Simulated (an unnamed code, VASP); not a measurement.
**Two plane-wave programs on HfGa2Te3**

```xyz
6
Lattice="4.2341 0.0000 0.0000 0.0000 4.2341 0.0000 0.0000 0.0000 8.3126" Properties=species:S:1:pos:R:3 pbc="T T T"
Hf    2.1170    2.1170    0.0000
Ga    2.1170    0.0000    5.7246
Ga    0.0000    2.1170    2.5879
Te    2.1170    0.0000    2.7932
Te    0.0000    2.1170    5.5194
Te    0.0000    0.0000    0.0000
```

Change from the starting cell: species swapped into the Hf2Sb3Pd type (P-4m2, No. 115).

Alike in both runs: functional PBE; k mesh 10 × 10 × 6; occupations gaussian, width 0.1 eV; no spin polarisation.

The unnamed code relaxed the structure, and its values are those at the end. VASP's run is a single point on that final structure, the one shown.

|  | VASP | unnamed code |
| --- | --- | --- |
| version | VASP 6.6.1 | unnamed code |
| potentials or method | VASP PAW PBE potentials, release 64 (Hf_pv, Ga_d, Te) | scalar-relativistic, plane waves, PAW |
| plane-wave cutoff (eV) | 520 | 420 |
| valence electrons in the cell | 54 | 100 |

```csv
,VASP,unnamed code,unnamed code less VASP
gap on the k mesh at the Fermi level (eV),none,none,-
pressure (GPa),-0.1,0.0,+0.11
rms of the force components (eV/Å),0.005,0.000,-0.0046
```

A gap of «none» marks a metal or a gap that the smearing closes. VASP's potentials hold 54 valence electrons a cell and the unnamed code's 100, so a difference there can come from the potentials and not from the codes.

Spin-orbit coupling is off throughout.

Run times:

- unnamed code: 7.0 min of wall time on 1 thread of an Intel Xeon at 2.5 GHz (Skylake/Cascade Lake), started by `dft run input.yaml --threads 1 --pin off --max-ram 2560MiB --backend cpu --events-out ev --progress --plain --runs-dir out`.

Each run was timed once on a host shared with other jobs, which can slow it. The unnamed code's time covers its whole relaxation, of 3 steps. The unnamed code was a development build. These times show the scale of the cost.
